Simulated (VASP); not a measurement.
# Mg (P6_3/mmc) in VASP: a series of runs, part 2 of 2

VASP 6.6.1.

### Step 3. Electric field gradients, LDA

Input file INCAR:

```
SYSTEM = Mg
ALGO = Normal
EDIFF = 1E-8
ENCUT = 520
GGA = CA
GGA_COMPAT = .False.
ISIF = 2
ISMEAR = -1
LASPH = .True.
LCHARG = .False.
LEFG = .True.
LREAL = .False.
LWAVE = .False.
NBANDS = 9
NELM = 120
PREC = Accurate
SIGMA = 0.05
```

Input file KPOINTS:

```
k-points
0
Gamma
  12 12 7
  0 0 0
```

Input file POSCAR:

```
Mg
1.0
    3.2093000000      0.0000000000      0.0000000000
   -1.6046500000      2.7793353284      0.0000000000
    0.0000000000      0.0000000000      5.2103000000
Mg
2
Direct
    0.3333333333      0.6666666667      0.2500000000
    0.6666666667      0.3333333333      0.7500000000
```

Potentials or basis: VASP PAW LDA potentials, release 64 (Mg).

On the command line:

```console
cat potpaw_LDA.64/Mg/POTCAR > POTCAR
mpirun -np 1 vasp_std > vasp.out
```

OUTCAR:

```text
SYSTEM = Mg
   EDIFF = 1E-8
   ENCUT = 520
   GGA = CA
   ISIF = 2
   ISMEAR = -1
   LASPH = .True.
   LREAL = .False.
   NELM = 120
   PREC = Accurate

 ion  position               nearest neighbor table
   1  0.333  0.667  0.250-   2 3.20   2 3.20   2 3.20   2 3.20   2 3.20   2 3.20
   2  0.667  0.333  0.750-   1 3.20   1 3.20   1 3.20   1 3.20   1 3.20   1 3.20

  LATTYP: Found a hexagonal cell.
 ALAT       =     3.2093000000
 C/A-ratio  =     1.6235004518

  Lattice vectors:

 A1 = (   3.2093000000,   0.0000000000,   0.0000000000)
 A2 = (  -1.6046500000,   2.7793353284,   0.0000000000)
 A3 = (   0.0000000000,   0.0000000000,   5.2103000000)

Analysis of symmetry for initial positions (statically):
=====================================================================
 Subroutine PRICEL returns:
 Original cell was already a primitive cell.

 Routine SETGRP: Setting up the symmetry group for a
 hexagonal supercell.

 Subroutine GETGRP returns: Found 24 space group operations
 (whereof 12 operations were pure point group operations)
 out of a pool of 24 trial point group operations.

The static configuration has the point symmetry D_3d.
 The point group associated with its full space group is D_6h.

Analysis of symmetry for dynamics (positions and initial velocities):
=====================================================================
 Subroutine PRICEL returns:
 Original cell was already a primitive cell.

 Routine SETGRP: Setting up the symmetry group for a
 hexagonal supercell.

 Subroutine GETGRP returns: Found 24 space group operations
 (whereof 12 operations were pure point group operations)
[... 435 lines left out ...]
  band No.  band energies     occupation
      1      -2.2062      2.00000
      2       1.5671      2.00000
      3       3.8528      0.00000
      4       4.8321      0.00000
      5       7.6200      0.00000
      6       9.7013      0.00000
      7       9.9765      0.00000
      8      11.5381      0.00000
      9      13.0354      0.00000

 [... further k-points ...]

------------------------ aborting loop because EDIFF is reached ----------------------------------------

  FORCE on cell =-STRESS in cart. coord.  units (eV):
  Direction    XX          YY          ZZ          XY          YZ          ZX
  --------------------------------------------------------------------------------------
  -------------------------------------------------------------------------------------
  Total       -0.7359118     -0.7359118     -0.9913875      0.0000000      0.0000000      0.0000000
  in kB      -25.3701101    -25.3701101    -34.1774797      0.0000000      0.0000000      0.0000000
  external PRESSURE =     -28.3059000 kB  Pullay stress =       0.0000000 kB

 VOLUME and BASIS-vectors are now :
 -----------------------------------------------------------------------------
  energy-cutoff  :      520.00
  volume of cell :       46.47
      direct lattice vectors                 reciprocal lattice vectors
     3.209300000  0.000000000  0.000000000     0.311594429  0.179899127  0.000000000
    -1.604650000  2.779335328  0.000000000     0.000000000  0.359798255  0.000000000
     0.000000000  0.000000000  5.210300000     0.000000000  0.000000000  0.191927528

 POSITION                                       TOTAL-FORCE (eV/Angst)
 -----------------------------------------------------------------------------------
     -0.00000      1.85289      1.30258        -0.000000      0.000000      0.000000
      1.60465      0.92645      3.90773         0.000000     -0.000000      0.000000
 -----------------------------------------------------------------------------------
    total drift:                                0.000000     -0.000000      0.000000

  FREE ENERGIE OF THE ION-ELECTRON SYSTEM (eV)
  ---------------------------------------------------
  free  energy   TOTEN  =        -3.5900663640 eV

  energy  without entropy=       -3.5823402286  energy(sigma->0) =       -3.58620330

 Electric field gradients (V/A^2)
---------------------------------------------------------------------
 ion       V_xx      V_yy      V_zz      V_xy      V_xz      V_yz
---------------------------------------------------------------------
   1      -0.633    -0.633     1.267    -0.000    -0.000     0.000
   2      -0.633    -0.633     1.267    -0.000     0.000    -0.000
---------------------------------------------------------------------

 Electric field gradients after diagonalization (V/A^2)
 (convention: |V_zz| > |V_xx| > |V_yy|)
----------------------------------------------------------------------
 ion       V_xx      V_yy      V_zz     asymmetry (V_yy - V_xx)/ V_zz
----------------------------------------------------------------------
   1      -0.633    -0.633     1.267       0.000
   2      -0.633    -0.633     1.267       0.000
----------------------------------------------------------------------

           NMR quadrupolar parameters

 Cq : quadrupolar parameter    Cq=e*Q*V_zz/h
 eta: asymmetry parameters     (V_yy - V_xx)/ V_zz
 Q  : nuclear electric quadrupole moment in mb (millibarn)
----------------------------------------------------------------------
 ion       Cq(MHz)       eta       Q (mb)
----------------------------------------------------------------------
   1       0.003       0.000       1.000
   2       0.003       0.000       1.000
----------------------------------------------------------------------
```

stdout:

```text
POSCAR found type information on POSCAR Mg
 POSCAR found :  1 types and       2 ions
 scaLAPACK will be used
 LDA part: xc-table for (Slater(with rela. corr.)+CA(PZ))
 , standard interpolation
 POSCAR, INCAR and KPOINTS ok, starting setup
 FFT: planning ... GRIDC
 FFT: planning ... GRID_SOFT
 FFT: planning ... GRID
 WAVECAR not read
 entering main loop
ion   1

ion   2
```

It took 14 s on 1 thread of Intel Xeon 8481C, shared host; peak memory 0.15 GiB.

Results:

```
Free energy                             : -3.5901 eV
Pressure                                : -2.8 GPa
Band gap on the k mesh                  : zero (bands 2 and 3 overlap by 2.28 eV)
Largest electric field gradient by atom : Mg +1.3 V/Å²
```

Levels at points of the mesh, in eV from the Fermi level:
```tsv
k point	band 1	band 2	band 3	band 4	band 5	band 6
(0.00, 0.00, 0.00)	-6.82	-1.58	-1.23	10.88	10.88	10.89
(0.50, 0.00, 0.00)	-2.09	-2.05	2.69	3.11	3.25	3.67
```

Electric field gradients, principal values (V/Å²):
| atom | least | middle | greatest (by size) |
| --- | --- | --- | --- |
| 1 Mg | -0.633 | -0.633 | 1.267 |
| 2 Mg | -0.633 | -0.633 | 1.267 |

Caveat: without QUAD_EFG the Cq values of the log hold for a quadrupole moment of 1 mb, not for the nuclei.

### Step 4. Electric field gradients, HSE06

POSCAR is that of step 3.

Input file INCAR.step1:

```
PREC = Accurate
ENCUT = 520
ISMEAR = -1
SIGMA = 0.05
LREAL = F
LASPH = T
NELM = 120
ALGO = Normal
ISIF = 2
LWAVE = T
LCHARG = F
GGA = PE
EDIFF = 1E-5
NBANDS = 9
GGA_COMPAT = F
```

Input file INCAR.step2:

```
PREC = Accurate
ENCUT = 520
EDIFF = 1E-8
ISMEAR = -1
SIGMA = 0.05
LREAL = F
LASPH = T
NELM = 120
ALGO = Normal
ISIF = 2
LWAVE = F
LCHARG = F
GGA = PE
LHFCALC = T
HFSCREEN = 0.2079
PRECFOCK = Normal
LEFG = T
ISTART = 1
NBANDS = 9
GGA_COMPAT = F
```

Input file KPOINTS:

```
Automatic mesh
0
Gamma
  6 6 3
```

Potentials or basis: VASP PAW PBE potentials, release 64 (Mg).

On the command line:

```console
cat potpaw_PBE.64/Mg/POTCAR > POTCAR
cp INCAR.step1 INCAR
mpirun -np 1 vasp_std > vasp.out
cp INCAR.step2 INCAR
mpirun -np 1 vasp_std > vasp.out
```

OUTCAR:

```text
PREC = Accurate
   ENCUT = 520
   EDIFF = 1E-8
   ISMEAR = -1
   LREAL = F
   LASPH = T
   NELM = 120
   ISIF = 2
   GGA = PE
   LHFCALC = T
   HFSCREEN = 0.2079
   PRECFOCK = Normal
   ISTART = 1

 ion  position               nearest neighbor table
   1  0.333  0.667  0.250-   2 3.20   2 3.20   2 3.20   2 3.20   2 3.20   2 3.20
   2  0.667  0.333  0.750-   1 3.20   1 3.20   1 3.20   1 3.20   1 3.20   1 3.20

  LATTYP: Found a hexagonal cell.
 ALAT       =     3.2093000000
 C/A-ratio  =     1.6235004518

  Lattice vectors:

 A1 = (   3.2093000000,   0.0000000000,   0.0000000000)
 A2 = (  -1.6046500000,   2.7793353284,   0.0000000000)
 A3 = (   0.0000000000,   0.0000000000,   5.2103000000)

Analysis of symmetry for initial positions (statically):
=====================================================================
 Subroutine PRICEL returns:
 Original cell was already a primitive cell.

 Routine SETGRP: Setting up the symmetry group for a
 hexagonal supercell.

 Subroutine GETGRP returns: Found 24 space group operations
 (whereof 12 operations were pure point group operations)
 out of a pool of 24 trial point group operations.

The static configuration has the point symmetry D_3d.
 The point group associated with its full space group is D_6h.

Analysis of symmetry for dynamics (positions and initial velocities):
=====================================================================
 Subroutine PRICEL returns:
 Original cell was already a primitive cell.

 Routine SETGRP: Setting up the symmetry group for a
 hexagonal supercell.

 Subroutine GETGRP returns: Found 24 space group operations
 (whereof 12 operations were pure point group operations)
 out of a pool of 24 trial point group operations.

The dynamic configuration has the point symmetry D_3d.
 The point group associated with its full space group is D_6h.

 Subroutine INISYM returns: Found 24 space group operations
 (whereof 12 operations are pure point group operations),
 and found     1 'primitive' translations

----------------------------------------------------------------------------------------

                                     Primitive cell

  volume of cell :      46.4744

  direct lattice vectors                    reciprocal lattice vectors
     3.209300000  0.000000000  0.000000000     0.311594429  0.179899127  0.000000000
    -1.604650000  2.779335328  0.000000000     0.000000000  0.359798255  0.000000000
     0.000000000  0.000000000  5.210300000     0.000000000  0.000000000  0.191927528

  length of vectors
     3.209300000  3.209300000  5.210300000     0.359798255  0.359798255  0.191927528

  position of ions in fractional coordinates (direct lattice)
     0.333333333  0.666666667  0.250000000
     0.666666667  0.333333333  0.750000000

  ion indices of the primitive-cell ions
   primitive index   ion index
                 1           1
                 2           2

----------------------------------------------------------------------------------------

 KPOINTS: Automatic mesh

Automatic generation of k-mesh.
[... 79 lines left out ...]
   LORBIT       =      0    0 simple, 1 ext, 2 COOP (PROOUT), +10 PAW based schemes
   GGA     = PE    functional components
   LHFCALC =     T    Hartree Fock is set to
   PRECFOCK=normal    Normal, Fast or Accurate (Low or Medium for compatibility)
   ENCUT4O =  -1.0   cutoff for four orbital integrals eV
   NKREDX  =     1    reduce k-point grid by
   NKREDY  =     1    reduce k-point grid by
   NKREDZ  =     1    reduce k-point grid by
   AEXX    =    0.2500 exact exchange contribution
   HFSCREEN=    0.2079 screening length (either q_TF or 0.3 A-1)
   HFSCREENC=   0.2079 screening length for correlation (either q_TF or 0.3 A-1)
   ENCUTFOCK=  -1.0 apply spherical cutoff to Coloumb kernel
   IVDW    =     0    specifies the selected vdW correction
   LEPSILON=     F    determine dielectric tensor
   LRPA    =     F    only Hartree local field effects (RPA)
 non-spin polarized calculation
  energy-cutoff  :      520.00
  volume of cell :       46.47
 maximum number of plane-waves:      1266
 NGX is ok and might be reduce to    24

 number of electron       4.0000000 magnetization

 Free energy of the ion-electron system (eV)
  ---------------------------------------------------
  ext. energy  EPLUGINS =         0.00000000
  ---------------------------------------------------
  free energy    TOTEN  =        -2.95318856 eV

  energy without entropy =       -2.94162533  energy(sigma->0) =       -2.94740695

 E-fermi :   2.4954     XC(G=0):  -7.0571

 val. band max:        2.4184770637   @ k =   0.3333   0.1667   0.0000
 cond. band min:       2.5653073331   @ k =   0.3333   0.3333   0.3333
 fundamental gap:      0.1468302694
 Fermi energy:         2.4953528198

 k-point     1 :       0.0000    0.0000    0.0000
  band No.  band energies     occupation
      1      -5.3961      2.00000
      2       0.5908      2.00000
      3       1.1763      2.00000
      4      14.2148      0.00000
      5      14.2148      0.00000
      6      14.3461      0.00000
      7      14.3461      0.00000
      8      15.1188      0.00000
      9      16.7309      0.00000
[... 145 lines left out ...]
 k-point    14 :       0.3333    0.3333    0.3333
  band No.  band energies     occupation
      1       2.4164      1.65802
      2       2.4164      1.65802
      3       2.5653      0.39592
      4       4.4904      0.00000
      5       4.9704      0.00000
      6       4.9704      0.00000
      7      11.8545      0.00000
      8      12.3153      0.00000
      9      12.3153      0.00000

------------------------ aborting loop because EDIFF is reached ----------------------------------------

  FORCE on cell =-STRESS in cart. coord.  units (eV):
  Direction    XX          YY          ZZ          XY          YZ          ZX
  --------------------------------------------------------------------------------------
  -------------------------------------------------------------------------------------
  Total       -0.1659043     -0.1659043     -0.1781848     -0.0000000      0.0000000      0.0000000
  in kB       -5.7194486     -5.7194486     -6.1428128     -0.0000000      0.0000000      0.0000000
  external PRESSURE =      -5.8605700 kB  Pullay stress =       0.0000000 kB

 VOLUME and BASIS-vectors are now :
 -----------------------------------------------------------------------------
  energy-cutoff  :      520.00
  volume of cell :       46.47
      direct lattice vectors                 reciprocal lattice vectors
     3.209300000  0.000000000  0.000000000     0.311594429  0.179899127  0.000000000
    -1.604650000  2.779335328  0.000000000     0.000000000  0.359798255  0.000000000
     0.000000000  0.000000000  5.210300000     0.000000000  0.000000000  0.191927528

 POSITION                                       TOTAL-FORCE (eV/Angst)
 -----------------------------------------------------------------------------------
     -0.00000      1.85289      1.30258         0.000000      0.000000      0.000000
      1.60465      0.92645      3.90773        -0.000000     -0.000000     -0.000000
 -----------------------------------------------------------------------------------
    total drift:                                0.000075     -0.000041      0.000000

  FREE ENERGIE OF THE ION-ELECTRON SYSTEM (eV)
  ---------------------------------------------------
  free  energy   TOTEN  =        -2.9531885579 eV

  energy  without entropy=       -2.9416253325  energy(sigma->0) =       -2.94740695

 Electric field gradients (V/A^2)
---------------------------------------------------------------------
 ion       V_xx      V_yy      V_zz      V_xy      V_xz      V_yz
---------------------------------------------------------------------
   1       0.549     0.549    -1.098    -0.000     0.000     0.000
   2       0.549     0.549    -1.098    -0.000     0.000     0.000
---------------------------------------------------------------------

 Electric field gradients after diagonalization (V/A^2)
 (convention: |V_zz| > |V_xx| > |V_yy|)
----------------------------------------------------------------------
 ion       V_xx      V_yy      V_zz     asymmetry (V_yy - V_xx)/ V_zz
----------------------------------------------------------------------
   1       0.549     0.549    -1.098       0.000
   2       0.549     0.549    -1.098       0.000
----------------------------------------------------------------------

           NMR quadrupolar parameters

 Cq : quadrupolar parameter    Cq=e*Q*V_zz/h
 eta: asymmetry parameters     (V_yy - V_xx)/ V_zz
 Q  : nuclear electric quadrupole moment in mb (millibarn)
----------------------------------------------------------------------
 ion       Cq(MHz)       eta       Q (mb)
----------------------------------------------------------------------
   1      -0.003       0.000       1.000
   2      -0.003       0.000       1.000
----------------------------------------------------------------------
```

OUTCAR.step1:

```text
PREC = Accurate
   ENCUT = 520
   ISMEAR = -1
   LREAL = F
   LASPH = T
   NELM = 120
[... 378 lines left out ...]
 -----------------------------------------------------------------------------------
     -0.00000      1.85289      1.30258         0.000000      0.000000      0.000000
      1.60465      0.92645      3.90773        -0.000000     -0.000000      0.000000
 -----------------------------------------------------------------------------------
    total drift:                                0.000000     -0.000000      0.000000

  FREE ENERGIE OF THE ION-ELECTRON SYSTEM (eV)
  ---------------------------------------------------
  free  energy   TOTEN  =        -2.9220163744 eV

  energy  without entropy=       -2.9082252972  energy(sigma->0) =       -2.91512084
```

Wall time 3.5 min (1 thread of Intel Xeon 8481C, shared host); peak memory 0.26 GiB.

Results:

```
Free energy                             : -2.9532 eV
Pressure                                : -0.6 GPa
Band gap on the k mesh                  : zero (bands 2 and 3 overlap by 1.75 eV)
Largest electric field gradient by atom : Mg -1.1 V/Å²
```

Levels at points of the mesh, in eV from the Fermi level:
```
           k point  band 1  band 2  band 3  band 4  band 5
(0.00, 0.00, 0.00)   -7.89   -1.90   -1.32   11.72   11.72
(0.50, 0.00, 0.00)   -2.37   -2.36    3.06    3.44    3.74
```

Electric field gradients, principal values (V/Å²):
```
atom  least  middle  greatest (by size)
1 Mg  0.549   0.549              -1.098
2 Mg  0.549   0.549              -1.098
```

Caveat: the k points lie up to 0.40 Å⁻¹ apart, too coarse for converged energies and pressures of a metal; without QUAD_EFG the Cq values of the log hold for a quadrupole moment of 1 mb, not for the nuclei; the PAW data sets were made with another functional, which shifts forces and pressure a little.

### Step 5. Overview

| level | potentials or basis | k mesh | grid for exact exchange (PRECFOCK) | share of exact exchange | screening parameter | gap on the mesh (eV) | pressure (GPa) |
| --- | --- | --- | --- | --- | --- | --- | --- |
| PBEsol | VASP PAW PBE potentials, release 64 (Mg) | 4 × 4 × 3 | - | - | - | none | -1.2 |
| LDA | VASP PAW LDA potentials, release 64 (Mg) | 12 × 12 × 7 | - | - | - | none | -2.8 |
| HSE06 | VASP PAW PBE potentials, release 64 (Mg) | 6 × 6 × 3 | Normal | 0.25 | 0.2079 1/Å | none | -0.6 |

Alike in all rows: task electric field gradients; no spin polarisation; cell as given; cutoff (eV) 520; smearing fermi-dirac 0.05 eV.

Caveats: some runs use coarse meshes; the PAW data sets were made with another functional, which shifts forces and pressure a little (at least some runs).

Absolute energies hang on the potentials; compare differences alone.

The gap in the log of VASP goes by the Fermi energy; the results here count the filled bands.